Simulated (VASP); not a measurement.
Wanted: the native input for a VASP 6.6.1 run.

| Quantity | Value |
| --- | --- |
| Task | single point |
| Functional | PBEsol |
| Potentials or basis | VASP PAW PBE potentials, release 64 (Ac, S) |
| Cutoff | 500 eV |
| k mesh | 4 × 4 × 4 |
| Occupations | gaussian, width 0.05 eV |
| Spin | no spin polarisation |
| Dipole correction | no |
| Further INCAR settings | ALGO = Normal; EDIFF = 1e-06; NBANDS = 18 |

The structure of AcS2 lies in POSCAR:

```
AcS2
1.0
    0.0000000000      3.5244693519      3.5244693519
    3.5244693519      0.0000000000      3.5244693519
    3.5244693519      3.5244693519      0.0000000000
Ac S
1 2
Direct
    0.0000000000      0.0000000000      0.0000000000
    0.2500000000      0.2500000000      0.2500000000
    0.7500000000      0.7500000000      0.7500000000
```

One way to write it, as run:

INCAR

```
ALGO = Normal
EDIFF = 1E-6
ENCUT = 500
GGA = PS
GGA_COMPAT = False
ISIF = 2
ISMEAR = 0
LASPH = True
LCHARG = False
LMAXMIX = 6
LREAL = False
LWAVE = False
NBANDS = 18
NELM = 200
PREC = Accurate
SIGMA = 0.05
```

KPOINTS

```
k-points
0
Gamma
  4 4 4
```

Potentials or basis: VASP PAW PBE potentials, release 64 (Ac, S).

The run is started by

```sh
$ cat potpaw_PBE.64/Ac/POTCAR potpaw_PBE.64/S/POTCAR > POTCAR
$ mpirun -np 1 vasp_std > vasp.out
```

Results of the run:

The pressure is -2.9 GPa and the band gap on the k mesh is zero (an odd number of electrons rules out a gap without spin polarisation).

Caveat: the k points lie up to 0.39 Å⁻¹ apart, too coarse for converged energies and pressures of a metal; the PAW data sets were made with another functional, which shifts forces and pressure a little; spin-orbit coupling is left out, which moves the levels of the heavy elements; an odd number of electrons without spin polarisation forces a metal; a magnetic or distorted state may lie lower.

Wall time 29 s on 1 thread of Intel Xeon 8259CL (shared host), peak memory 0.21 GiB.
